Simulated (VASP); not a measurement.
Input of a VASP 6.6.1 run:

INCAR

```
PREC = Accurate ; ENCUT = 520
EDIFF = 1E-6 ; ISMEAR = 0
SIGMA = 0.1 ; LREAL = False
LASPH = True ; NELM = 100
ALGO = Normal ; ISIF = 2
LWAVE = False ; LCHARG = False
LDIPOL = True ; IDIPOL = 3
DIPOL = 0.5 0.5 0.262 ; GGA = PE
IVDW = 12 ; NBANDS = 28
```

File KPOINTS:

```
regular mesh
0
Gamma
  6 6 1
```

The input POSCAR:

```
HC4
1.0
    4.9314011428      0.0000000001      0.0000000000
   -2.4657005715      4.2707186659      0.0000000000
    0.0000000000      0.0000000000     18.0000000000
C H
8 2
Direct
    0.1666666667      0.3333333333      0.2222222222
    0.1666666667      0.8333333333      0.2222222222
    0.6666666667      0.3333333333      0.2222222222
    0.6666666667      0.8333333333      0.2222222222
    0.3333333333      0.1666666667      0.2222222222
    0.3333333333      0.6666666667      0.2222222222
    0.8333333333      0.1666666667      0.2222222222
    0.8333333333      0.6666666667      0.2222222222
    0.1840954590      0.1840961602      0.4222222222
    0.3159045410      0.3159038398      0.4222222222
```

Potentials or basis: VASP PAW PBE potentials, release 64 (C, H).

Run with:

```sh
$ cat potpaw_PBE.64/C/POTCAR potpaw_PBE.64/H/POTCAR > POTCAR
$ mpirun -np 1 vasp_std > vasp.out
```

Task: Predict the dispersion energy per atom.

Result: -0.075 eV.

Task: Estimate the largest force.

Result: 4.886 eV/Å.

Task: Estimate the band gap on the k mesh.

Result: Zero (filled and empty bands touch).

Forces on the atoms (eV/Å):
```
C    0.002 -0.001  0.001
C    0.001  0.004  0.005
C   -0.004 -0.003  0.005
C   -0.001  0.001  0.006
C   -0.002  0.001  0.001
C   -0.001 -0.004  0.005
C    0.004  0.003  0.005
C    0.001 -0.001  0.006
H   -2.443 -4.232 -0.017
H    2.443  4.232 -0.017
```

Time and hardware: the PBE+D3(BJ) single point behind this (10 atoms in its input) took 8.6 min of wall time on one MPI rank of Intel Xeon 6975P-C (Granite Rapids). The host was shared with other jobs, which can slow a run.
